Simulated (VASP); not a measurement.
A run of VASP 6.6.1 is set up as follows.

POSCAR

```
SnTeS
1.0
    3.6571900429      0.0000000000      0.0000000000
   -1.8285950215      3.1672194837      0.0000000000
    0.0000000000      0.0000000000     31.9115607292
Sn S Te
1 1 1
Direct
    0.3333333333      0.6666666667      0.2908478678
    0.6666666667      0.3333333333      0.3383757723
    0.6666666667      0.3333333333      0.2168647173
```

Contents of INCAR.step1:

```
SYSTEM = SnTeS
ALGO = Normal
DIPOL = 0.5 0.5 0.282
EDIFF = 1E-4
ENCUT = 520
GGA = PE
IDIPOL = 3
ISMEAR = -1
LASPH = .TRUE.
LCHARG = .FALSE.
LDIPOL = .TRUE.
LREAL = .FALSE.
LWAVE = .TRUE.
NBANDS = 20
NELM = 80
PREC = Accurate
SIGMA = 0.02
```

INCAR.step2

```
SYSTEM = SnTeS
ALGO = Normal
DIPOL = 0.5 0.5 0.282
EDIFF = 1E-6
ENCUT = 520
IDIPOL = 3
ISIF = 2
ISMEAR = -1
ISTART = 1
LASPH = .TRUE.
LCHARG = .TRUE.
LDIPOL = .TRUE.
LELF = .TRUE.
LMIXTAU = .TRUE.
LREAL = .FALSE.
LVACPOTAV = .TRUE.
LVHAR = .TRUE.
LWAVE = .FALSE.
METAGGA = R2SCAN
NBANDS = 20
NELM = 80
PREC = Accurate
SIGMA = 0.02
```

The input KPOINTS:

```
k-points
0
G
  12 12 1
  0 0 0
```

Potentials or basis: VASP PAW PBE potentials, release 64 (Sn_d, S, Te).

Run with:

```bash
$ cat potpaw_PBE.64/Sn_d/POTCAR potpaw_PBE.64/S/POTCAR potpaw_PBE.64/Te/POTCAR > POTCAR
$ cp INCAR.step1 INCAR
$ mpirun -np 1 vasp_std > vasp.out
$ cp INCAR.step2 INCAR
$ mpirun -np 1 vasp_std > vasp.out
```

(1) What does it give for the work function of the upper face?

(2) Estimate the work function of the lower face.

Results:

(1) 5.67 eV.

(2) 5.14 eV.

Timing: the r2SCAN single point behind this (3 atoms in its input) took 13 min (wall time) on one MPI rank of Intel Xeon Platinum 8488C (Sapphire Rapids). The host was shared, so the time is rough.
